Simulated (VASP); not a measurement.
# LiF (F-43m) in VASP: notebook, part 2 of 2

VASP 6.6.1. Earlier steps stand in the parts before.

## Step 3: Single point, LDA

Input file INCAR:

```
PREC     = Accurate       # precision mode
ENCUT    = 750            # plane-wave cutoff, eV
EDIFF    = 1E-6           # SCF threshold, eV
ISMEAR   = 0              # smearing method
SIGMA    = 0.01           # smearing width, eV
LREAL    = False          # projectors in reciprocal space
LASPH    = True           # aspherical terms in the spheres
NELM     = 120            # most SCF steps
ALGO     = Normal         # electronic algorithm
ISIF     = 2              # what is computed and relaxed
LWAVE    = False          # write WAVECAR
LCHARG   = True           # write CHGCAR
GGA      = CA             # functional
LELF     = True           # ELF
LVHAR    = True         
NBANDS   = 12             # bands
GGA_COMPAT= False
```

Input file KPOINTS:

```
regular mesh
0
Gamma
  6 6 6
```

Input file POSCAR:

```
LiF
1.0
    0.0000000000      2.1446105498      2.1446105498
    2.1446105498      0.0000000000      2.1446105498
    2.1446105498      2.1446105498      0.0000000000
Li F
1 1
Direct
    0.0000000000      0.0000000000      0.0000000000
    0.2500000000      0.2500000000      0.2500000000
```

Potentials or basis: VASP PAW LDA potentials, release 64 (Li_sv, F).

Started as:

```
$ cat potpaw_LDA.64/Li_sv/POTCAR potpaw_LDA.64/F/POTCAR > POTCAR
$ mpirun -np 1 vasp_std > vasp.out
```

OUTCAR:

```text
PREC = Accurate
   ENCUT = 750
   EDIFF = 1E-6
   ISMEAR = 0
   LREAL = False
   LASPH = True
   NELM = 120
   ISIF = 2
   GGA = CA

 ion  position               nearest neighbor table
   1  0.000  0.000  0.000-   2 1.86   2 1.86   2 1.86   2 1.86
   2  0.250  0.250  0.250-   1 1.86   1 1.86   1 1.86   1 1.86

  LATTYP: Found a face centered cubic cell.
 ALAT       =     4.2892210996

  Lattice vectors:

 A1 = (   0.0000000000,   2.1446105498,   2.1446105498)
 A2 = (   2.1446105498,   0.0000000000,   2.1446105498)
 A3 = (   2.1446105498,   2.1446105498,   0.0000000000)

Analysis of symmetry for initial positions (statically):
=====================================================================
 Subroutine PRICEL returns:
 Original cell was already a primitive cell.

 Routine SETGRP: Setting up the symmetry group for a
 face centered cubic supercell.

 Subroutine GETGRP returns: Found 24 space group operations
 (whereof 24 operations were pure point group operations)
 out of a pool of 48 trial point group operations.

The static configuration has the point symmetry T_d .

Analysis of symmetry for dynamics (positions and initial velocities):
=====================================================================
 Subroutine PRICEL returns:
 Original cell was already a primitive cell.

 Routine SETGRP: Setting up the symmetry group for a
 face centered cubic supercell.

 Subroutine GETGRP returns: Found 24 space group operations
 (whereof 24 operations were pure point group operations)
 out of a pool of 48 trial point group operations.

The dynamic configuration has the point symmetry T_d .

 Subroutine INISYM returns: Found 24 space group operations
 (whereof 24 operations are pure point group operations),
 and found     1 'primitive' translations

----------------------------------------------------------------------------------------

                                     Primitive cell

[... 108 lines left out ...]
   AEXX    =    0.0000 exact exchange contribution
   IVDW    =     0    specifies the selected vdW correction
   LEPSILON=     F    determine dielectric tensor
   LRPA    =     F    only Hartree local field effects (RPA)
 non-spin polarized calculation
 Gauss-broadening in eV      SIGMA  =   0.01
  energy-cutoff  :      750.00
  volume of cell :       19.73
 maximum number of plane-waves:       941
   NGX = 13   NGY = 13   NGZ = 13

 number of electron      10.0000003 magnetization

 Free energy of the ion-electron system (eV)
  ---------------------------------------------------
  ext. energy  EPLUGINS =         0.00000000
  ---------------------------------------------------
  free energy    TOTEN  =       -10.37695804 eV

  energy without entropy =      -10.37695804  energy(sigma->0) =      -10.37695804

 E-fermi :  -2.7547     XC(G=0):  -9.5767

 val. band max:       -2.8471084787   @ k =   0.0000   0.0000   0.0000
 cond. band min:       4.7526268807   @ k =   0.0000   0.0000   0.0000
 fundamental gap:      7.5997353593
 Fermi energy:        -2.7547334661

 k-point     1 :       0.0000    0.0000    0.0000
  band No.  band energies     occupation
      1     -42.0268      2.00000
      2     -21.7570      2.00000
      3      -2.8471      2.00000
      4      -2.8471      2.00000
      5      -2.8471      2.00000
      6       4.7526      0.00000
      7      16.1782      0.00000
      8      16.1782      0.00000
      9      16.1782      0.00000
     10      24.8601      0.00000
     11      24.8601      0.00000
     12      24.8601      0.00000
[... 211 lines left out ...]
 k-point    16 :      -0.3333    0.5000    0.1667
  band No.  band energies     occupation
      1     -41.9670      2.00000
      2     -21.5077      2.00000
      3      -4.3483      2.00000
      4      -3.8222      2.00000
      5      -3.6406      2.00000
      6       8.3648      0.00000
      7      12.4369      0.00000
      8      14.2672      0.00000
      9      16.8767      0.00000
     10      19.2413      0.00000
     11      25.7079      0.00000
     12      26.9448      0.00000

------------------------ aborting loop because EDIFF is reached ----------------------------------------

  FORCE on cell =-STRESS in cart. coord.  units (eV):
  Direction    XX          YY          ZZ          XY          YZ          ZX
  --------------------------------------------------------------------------------------
  -------------------------------------------------------------------------------------
  Total       -0.4664644     -0.4664644     -0.4664644     -0.0000000      0.0000000      0.0000000
  in kB      -37.8838213    -37.8838213    -37.8838213     -0.0000000      0.0000000      0.0000000
  external PRESSURE =     -37.8838213 kB  Pullay stress =       0.0000000 kB

 VOLUME and BASIS-vectors are now :
 -----------------------------------------------------------------------------
  energy-cutoff  :      750.00
  volume of cell :       19.73
      direct lattice vectors                 reciprocal lattice vectors
     0.000000000  2.144610550  2.144610550    -0.233142563  0.233142563  0.233142563
     2.144610550  0.000000000  2.144610550     0.233142563 -0.233142563  0.233142563
     2.144610550  2.144610550  0.000000000     0.233142563  0.233142563 -0.233142563

 POSITION                                       TOTAL-FORCE (eV/Angst)
 -----------------------------------------------------------------------------------
      0.00000      0.00000      0.00000        -0.000000     -0.000000     -0.000000
      1.07231      1.07231      1.07231         0.000000      0.000000      0.000000
 -----------------------------------------------------------------------------------
    total drift:                                0.000000      0.000000      0.000000

  FREE ENERGIE OF THE ION-ELECTRON SYSTEM (eV)
  ---------------------------------------------------
  free  energy   TOTEN  =       -10.3769580411 eV

  energy  without entropy=      -10.3769580411  energy(sigma->0) =      -10.37695804
```

OSZICAR:

```text
N       E                     dE             d eps       ncg     rms          rms(c)
DAV:   1     0.445144000349E+02    0.44514E+02   -0.64283E+03   384   0.110E+03
DAV:   2    -0.925194201102E+01   -0.53766E+02   -0.52779E+02   460   0.216E+02
DAV:   3    -0.110559436301E+02   -0.18040E+01   -0.17946E+01   532   0.358E+01
DAV:   4    -0.110783258308E+02   -0.22382E-01   -0.22380E-01   468   0.452E+00
DAV:   5    -0.110786947773E+02   -0.36895E-03   -0.36894E-03   504   0.415E-01    0.490E+00
DAV:   6    -0.103967058619E+02    0.68199E+00   -0.32593E+00   420   0.108E+01    0.163E+00
DAV:   7    -0.103819400869E+02    0.14766E-01   -0.24886E-02   456   0.140E+00    0.951E-01
DAV:   8    -0.103770774950E+02    0.48626E-02   -0.15692E-02   516   0.134E+00    0.167E-01
DAV:   9    -0.103768867344E+02    0.19076E-03   -0.12662E-03   468   0.298E-01    0.525E-02
DAV:  10    -0.103769589577E+02   -0.72223E-04   -0.99061E-05   432   0.644E-02    0.111E-02
DAV:  11    -0.103769580411E+02    0.91658E-06   -0.24422E-06   460   0.172E-02
   1 F= -.10376958E+02 E0= -.10376958E+02  d E =-.683569E-41
```

It took 12 s on 1 thread of Intel Xeon Platinum 8375C at 2.90GHz (Ice Lake), shared host; peak memory 0.13 GiB.

Results:

- Free energy: -10.3770 eV
- Pressure: -3.8 GPa
- Band gap on the k mesh: 7.60 eV, direct

Caveat: the k points lie up to 0.42 Å⁻¹ apart.
